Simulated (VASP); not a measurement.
# NiO (P4_2/mmc) in VASP: a series of runs, part 2 of 2

VASP 6.6.1.

**3. Relaxation of shape and atoms at fixed volume, PBE (9.73 Å³/atom)**

This run uses another cell than the first one, of 9.73 Å³/atom.

Contents of INCAR:

```
ALGO = Normal
EDIFF = 1E-7
EDIFFG = -0.01
ENCUT = 600
GGA = PE
IBRION = 2
ISIF = 4
ISMEAR = 0
LASPH = True
LCHARG = False
LREAL = False
LWAVE = False
NELM = 100
NSW = 50
PREC = Accurate
SIGMA = 0.1
```

Contents of KPOINTS:

```
k-points
0
Gamma
  16 16 10
```

Contents of POSCAR:

```
NiO
1.0
    2.8016363110      0.0000000000      0.0000000000
    0.0000000000      2.8016363110      0.0000000000
    0.0000000000      0.0000000000      4.9591284861
Ni O
2 2
Direct
    0.0000000000      0.5000000000      0.5000000000
    0.5000000000      0.0000000000      0.0000000000
    0.0000000000      0.0000000000      0.2500000000
    0.0000000000      0.0000000000      0.7500000000
```

Potentials or basis: VASP PAW PBE potentials, release 64 (Ni, O).

Command:

```sh
$ cat potpaw_PBE.64/Ni/POTCAR potpaw_PBE.64/O/POTCAR > POTCAR
$ mpirun -np 1 vasp_std > vasp.out
```

OUTCAR:

```text
EDIFF = 1E-7
   EDIFFG = -0.01
   ENCUT = 600
   GGA = PE
   IBRION = 2
   ISIF = 4
   ISMEAR = 0
   LASPH = True
   LREAL = False
   NELM = 100
   NSW = 50
   PREC = Accurate

 ion  position               nearest neighbor table
   1  0.000  0.500  0.500-   3 1.87   4 1.87   3 1.87   4 1.87
   2  0.500  0.000  0.000-   3 1.87   4 1.87   3 1.87   4 1.87
   3  0.000  0.000  0.250-   1 1.87   2 1.87   1 1.87   2 1.87
   4  0.000  0.000  0.750-   1 1.87   2 1.87   1 1.87   2 1.87

  LATTYP: Found a simple tetragonal cell.
 ALAT       =     2.8016363110
 C/A-ratio  =     1.7700828857

  Lattice vectors:

 A1 = (   2.8016363110,   0.0000000000,   0.0000000000)
 A2 = (   0.0000000000,   2.8016363110,   0.0000000000)
 A3 = (   0.0000000000,   0.0000000000,   4.9591284861)

Analysis of symmetry for initial positions (statically):
=====================================================================
 Subroutine PRICEL returns:
 Original cell was already a primitive cell.

 Routine SETGRP: Setting up the symmetry group for a
 simple tetragonal supercell.

 Subroutine GETGRP returns: Found 16 space group operations
 (whereof  8 operations were pure point group operations)
 out of a pool of 16 trial point group operations.

The static configuration has the point symmetry D_2h.
 The point group associated with its full space group is D_4h.

Analysis of symmetry for dynamics (positions and initial velocities):
=====================================================================
 Subroutine PRICEL returns:
 Original cell was already a primitive cell.

 Routine SETGRP: Setting up the symmetry group for a
 simple tetragonal supercell.

 Subroutine GETGRP returns: Found 16 space group operations
 (whereof  8 operations were pure point group operations)
 out of a pool of 16 trial point group operations.

The dynamic configuration has the point symmetry D_2h.
[... 129 lines left out ...]
   GGA     = PE    functional components
   LHFCALC =     F    Hartree Fock is set to
   AEXX    =    0.0000 exact exchange contribution
   IVDW    =     0    specifies the selected vdW correction
   LEPSILON=     F    determine dielectric tensor
   LRPA    =     F    only Hartree local field effects (RPA)
 conjugate gradient relaxation of ions
 non-spin polarized calculation
 Gauss-broadening in eV      SIGMA  =   0.10
  energy-cutoff  :      600.00
  volume of cell :       38.93
 maximum number of plane-waves:      1320
 NGX is ok and might be reduce to    24

--------------------------------------- Ionic step        1  -------------------------------------------

 number of electron      31.9999971 magnetization

 Free energy of the ion-electron system (eV)
  ---------------------------------------------------
  ext. energy  EPLUGINS =         0.00000000
  ---------------------------------------------------
  free energy    TOTEN  =       -24.24595872 eV

  energy without entropy =      -24.23772677  energy(sigma->0) =      -24.24184275

------------------------ aborting loop because EDIFF is reached ----------------------------------------

  FORCE on cell =-STRESS in cart. coord.  units (eV):
  Direction    XX          YY          ZZ          XY          YZ          ZX
  --------------------------------------------------------------------------------------
  -------------------------------------------------------------------------------------
  Total        1.4043752      1.4043752      2.0505868     -0.0000000      0.0000000      0.0000000
  in kB       57.8049253     57.8049253     84.4033863     -0.0000000      0.0000000      0.0000000
  external PRESSURE =      66.6710790 kB  Pullay stress =       0.0000000 kB
[... 63 lines left out ...]
--------------------------------------- Ionic step        3  -------------------------------------------

 number of electron      31.9999974 magnetization

 Free energy of the ion-electron system (eV)
  ---------------------------------------------------
  ext. energy  EPLUGINS =         0.00000000
  ---------------------------------------------------
  free energy    TOTEN  =       -24.24875197 eV

  energy without entropy =      -24.24011237  energy(sigma->0) =      -24.24443217

 E-fermi :   7.0251     XC(G=0): -12.1036

 val. band max:        7.0242063373   @ k =   0.3750   0.3750   0.2000
 cond. band min:       7.0268635520   @ k =   0.5000   0.1875   0.0000
 fundamental gap:      0.0026572148
 Fermi energy:         7.0250895884

 k-point     1 :       0.0000    0.0000    0.0000
  band No.  band energies     occupation
      1     -14.0177      2.00000
      2     -12.4710      2.00000
      3      -2.2122      2.00000
      4       0.9452      2.00000
      5       0.9452      2.00000
      6       2.9700      2.00000
[... 541 lines left out ...]
     19      11.4148      0.00000
     20      13.8454      0.00000

 [... further k-points ...]

------------------------ aborting loop because EDIFF is reached ----------------------------------------

  FORCE on cell =-STRESS in cart. coord.  units (eV):
  Direction    XX          YY          ZZ          XY          YZ          ZX
  --------------------------------------------------------------------------------------
  -------------------------------------------------------------------------------------
  Total        1.4606897      1.4606897      1.4625158      0.0000000      0.0000000      0.0000000
  in kB       60.1228670     60.1228670     60.1980288      0.0000000      0.0000000      0.0000000
  external PRESSURE =      60.1479209 kB  Pullay stress =       0.0000000 kB
[... 19 lines left out ...]
  FREE ENERGIE OF THE ION-ELECTRON SYSTEM (eV)
  ---------------------------------------------------
  free  energy   TOTEN  =       -24.2487519719 eV

  energy  without entropy=      -24.2401123665  energy(sigma->0) =      -24.24443217

 reached required accuracy - stopping structural energy minimisation
```

OSZICAR:

```text
N       E                     dE             d eps       ncg     rms          rms(c)
DAV:   1     0.278692496160E+03    0.27869E+03   -0.17710E+04 10832   0.234E+03
DAV:   2     0.486998480033E+01   -0.27382E+03   -0.25298E+03 11304   0.428E+02
DAV:   3    -0.289019999118E+02   -0.33772E+02   -0.32564E+02 11772   0.173E+02
DAV:   4    -0.299158313041E+02   -0.10138E+01   -0.10080E+01 11368   0.309E+01
[... 29 lines left out ...]
DAV:   4    -0.242487632240E+02    0.93660E-05   -0.12190E-04 15056   0.234E-01    0.302E-02
DAV:   5    -0.242487523374E+02    0.10887E-04   -0.37285E-05 12636   0.137E-01    0.960E-03
DAV:   6    -0.242487521485E+02    0.18885E-06   -0.57406E-06 15696   0.225E-02    0.579E-03
DAV:   7    -0.242487520324E+02    0.11614E-06   -0.21563E-07  8212   0.106E-02    0.173E-03
DAV:   8    -0.242487519719E+02    0.60451E-07   -0.94041E-08  5400   0.441E-03
   3 F= -.24248752E+02 E0= -.24244432E+02  d E =-.279325E-02
```

CONTCAR:

```text
NiO
   1.00000000000000
     2.7895633888055191    0.0000000000000000    0.0000000000000000
    -0.0000000000000000    2.7895633888055191    0.0000000000000000
     0.0000000000000000    0.0000000000000000    5.0021464942341956
  Ni              O
     2     2
Direct
     0.0000000000000000    0.5000000000000000    0.5000000000000000
     0.5000000000000000    0.0000000000000000    0.0000000000000000
     0.0000000000000000    0.0000000000000000    0.2500000000000000
     0.0000000000000000    0.0000000000000000    0.7500000000000000

  0.00000000E+00  0.00000000E+00  0.00000000E+00
  0.00000000E+00  0.00000000E+00  0.00000000E+00
  0.00000000E+00  0.00000000E+00  0.00000000E+00
  0.00000000E+00  0.00000000E+00  0.00000000E+00
```

Run time: 10 min. Hardware: 1 thread of Intel Xeon 8259CL, shared host; peak memory 0.35 GiB.

Results:

```yaml
Free_energy: -24.2488 eV
Energy_gained_by_relaxing: 0.7 meV/atom
Ionic_steps: 3
Pressure_after_relaxing: 6.0 GPa
Band_gap_on_the_k_mesh: zero (bands 16 and 17 overlap by 0.35 eV)
```

The path:
```tsv
step	energy change (eV)	largest force (eV/Å)	pressure (GPa)	volume (Å³)
1	0.0000	0.0000	6.67	38.93
2	-0.0023	0.0000	6.28	38.93
3	-0.0028	0.0000	6.01	38.93
```

Final structure:
```
Ni O
1.0
     2.78956    0.00000    0.00000
     0.00000    2.78956    0.00000
     0.00000    0.00000    5.00215
Ni O
2 2
Direct
  0.00000 0.50000 0.50000
  0.50000 0.00000 0.00000
  0.00000 0.00000 0.25000
  0.00000 0.00000 0.75000
```

Caveat: the run has no spin polarisation; semilocal functionals often make such compounds metallic where correlation or magnetic order opens a gap, which also shifts bond lengths.

**4. Single point, PBE (9.43 Å³/atom)**

Contents of INCAR:

```
SYSTEM = NiO
PREC = Accurate
ENCUT = 700
EDIFF = 1E-6
ISMEAR = 0
SIGMA = 0.1
LREAL = .FALSE.
LASPH = .TRUE.
NELM = 120
ALGO = Normal
ISIF = 2
LWAVE = .FALSE.
LCHARG = .FALSE.
GGA = PE
NBANDS = 32
GGA_COMPAT = .FALSE.
```

Contents of KPOINTS:

```
regular mesh
0
G
  16 16 10
  0 0 0
```

Contents of POSCAR:

```
NiO
1.0
    2.7524246614      0.0000000000      0.0000000000
    0.0000000000      2.7524246614      0.0000000000
    0.0000000000      0.0000000000      4.9791374372
Ni O
2 2
Direct
    0.0000000000      0.5000000000      0.5000000000
    0.5000000000      0.0000000000      0.0000000000
    0.0000000000      0.0000000000      0.2500000000
    0.0000000000      0.0000000000      0.7500000000
```

Potentials or basis: VASP PAW PBE potentials, release 64 (Ni_sv_GW, O).

Command:

```sh
$ cat potpaw_PBE.64/Ni_sv_GW/POTCAR potpaw_PBE.64/O/POTCAR > POTCAR
$ mpirun -np 1 vasp_std > vasp.out
```

It took 3.7 min on 1 thread of Intel Xeon 6975P-C (Granite Rapids), shared host; peak memory 0.55 GiB.

It converged, with:

```
Free energy            : -26.1134 eV
Pressure               : 12.1 GPa
Band gap on the k mesh : zero (bands 24 and 25 overlap by 0.37 eV)
```

Stress tensor (GPa, compression positive):
```
12.00  0.00  0.00
 0.00 12.00  0.00
 0.00  0.00 12.31
```

Levels at points of the mesh, in eV from the Fermi level:
```tsv
k point	band 21	band 22	band 23	band 24	band 25	band 26	band 27	band 28
(0.00, 0.00, 0.00)	-1.45	-1.32	-1.27	-1.18	1.60	1.60	2.95	6.69
(0.50, 0.00, 0.00)	-1.42	-1.01	-0.70	-0.17	1.11	1.21	4.00	7.28
(0.50, 0.50, 0.00)	-1.50	-1.44	-0.45	0.21	0.21	2.13	2.28	8.14
(0.00, 0.00, 0.50)	-1.25	-1.25	-0.61	-0.61	0.85	0.85	4.79	4.79
(0.50, 0.00, 0.50)	-1.60	-1.31	-1.08	-0.40	1.08	1.64	4.59	7.38
(0.50, 0.50, 0.50)	-1.24	-1.24	-0.02	-0.02	0.59	0.59	4.59	4.59
```

Caveat: the cell stands under pressure; the run has no spin polarisation; semilocal functionals often make such compounds metallic where correlation or magnetic order opens a gap, which also shifts bond lengths.

**5. The runs side by side**

```tsv
task	potentials or basis	cell	cutoff (eV)	gap on the mesh (eV)	pressure (GPa)
relaxation of shape and atoms at fixed volume	VASP PAW PBE potentials, release 64 (Ni, O)	relaxed from a = 2.763, b = 2.763, c = 4.940 Å, 4 atoms	600	none	12.8
relaxation of shape and atoms at fixed volume	VASP PAW PBE potentials, release 64 (Ni, O)	relaxed from a = 2.802, b = 2.802, c = 4.959 Å, 4 atoms	600	none	6.0
single point	VASP PAW PBE potentials, release 64 (Ni_sv_GW, O)	a = 2.752, b = 2.752, c = 4.979 Å, 4 atoms	700	none	12.1
```

Alike in all rows: level PBE; no spin polarisation; k mesh 16 × 16 × 10; smearing gaussian 0.1 eV.

Caveats: the run has no spin polarisation; semilocal functionals often make such compounds metallic where correlation or magnetic order opens a gap, which also shifts bond lengths; the cell stands under pressure (at least some runs).

Absolute energies hang on the potentials; compare differences alone.
